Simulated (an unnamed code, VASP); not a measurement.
One calculation of B2Te, two programs

The input INCAR:

```
PREC = Accurate
ENCUT = 500
EDIFF = 1E-7
ISMEAR = 0
SIGMA = 0.1
LREAL = False
LASPH = True
NELM = 120
ALGO = Normal
ISIF = 3
LWAVE = False
LCHARG = False
GGA = PE
IBRION = 2
NSW = 90
EDIFFG = -0.04
GGA_COMPAT = False
NELMIN = 4
```

Contents of KPOINTS:

```
Automatic mesh
0
Gamma
  4 4 4
```

Contents of POSCAR:

```
B2Te
1.0
    0.0000000000      3.5893792044      3.5893792044
    3.5893792044      0.0000000000      3.5893792044
    3.5893792044      3.5893792044      0.0000000000
B Te
4 2
Direct
    0.6250000000      0.6250000000      0.6250000000
    0.1250000000      0.6250000000      0.6250000000
    0.6250000000      0.6250000000      0.1250000000
    0.6250000000      0.1250000000      0.6250000000
    0.0000000000      0.0000000000      0.0000000000
    0.2500000000      0.2500000000      0.2500000000
```

Input for the unnamed code:

```yaml
crystal:
  lattice:
    - [0.0, 3.5893792044, 3.5893792044]
    - [3.5893792044, 0.0, 3.5893792044]
    - [3.5893792044, 3.5893792044, 0.0]
  atoms:
    - { symbol: B, position: [0.625, 0.625, 0.625] }
    - { symbol: B, position: [0.125, 0.625, 0.625] }
    - { symbol: B, position: [0.625, 0.625, 0.125] }
    - { symbol: B, position: [0.625, 0.125, 0.625] }
    - { symbol: Te, position: [0.0, 0.0, 0.0] }
    - { symbol: Te, position: [0.25, 0.25, 0.25] }
basis:
  ecutwfc: 420
kpoints:
  mp_grid: { grid: [4, 4, 4] }
hamiltonian:
  xc: pbe
scf:
  occupations: { method: gaussian, width: 0.1 }
  lower_state_search: "off"
output:
  forces: true
  stress: true
  eigenvalues: true
relax:
  adjacent_minimum: "off"
  f_tol: 0.04
  max_steps: 70
  cell: { stress_tol: 0.4 }
```

Alike in both runs: task relaxation of cell and atoms; functional PBE; k mesh 4 × 4 × 4; occupations gaussian, width 0.1 eV; no spin polarisation.

|  | VASP | unnamed code |
| --- | --- | --- |
| version | VASP 6.6.1 | unnamed code |
| potentials or method | VASP PAW PBE potentials, release 64 (B, Te) | scalar-relativistic, plane waves, PAW |
| plane-wave cutoff (eV) | 500 | 420 |
| valence electrons in the cell | 24 | 44 |

|  | VASP | unnamed code | unnamed code less VASP |
| --- | --- | --- | --- |
| gap on the k mesh at the Fermi level, each at its own relaxed structure (eV) | none | none | - |
| relaxed volume (Å³/atom) | 13.68 | 13.68 | +0.008 |
| relaxed length of the cell vector where the two differ most in proportion (Å) | 4.878 | 4.878 | +0.0009 |

A gap of «none» marks a metal or a gap that the smearing closes. VASP's potentials hold 24 valence electrons a cell and the unnamed code's 44, so a difference there can come from the potentials and not from the codes.

The k mesh is coarse, so the values compare programs but aren't converged. Neither program's run includes spin-orbit coupling.

How long it took:

- unnamed code: 9.4 s of wall time on 1 thread of an Intel Xeon Platinum 8259CL (Skylake/Cascade Lake), started by `dft run input.yaml --threads 1 --pin off --max-ram 2560MiB --backend cpu --events-out ev --progress --plain --runs-dir out`.

Each time is that of a single run on a shared host, so it is rough. The unnamed code's time covers its whole relaxation, of 5 steps. The unnamed code was a development build. These times show the scale of the cost.
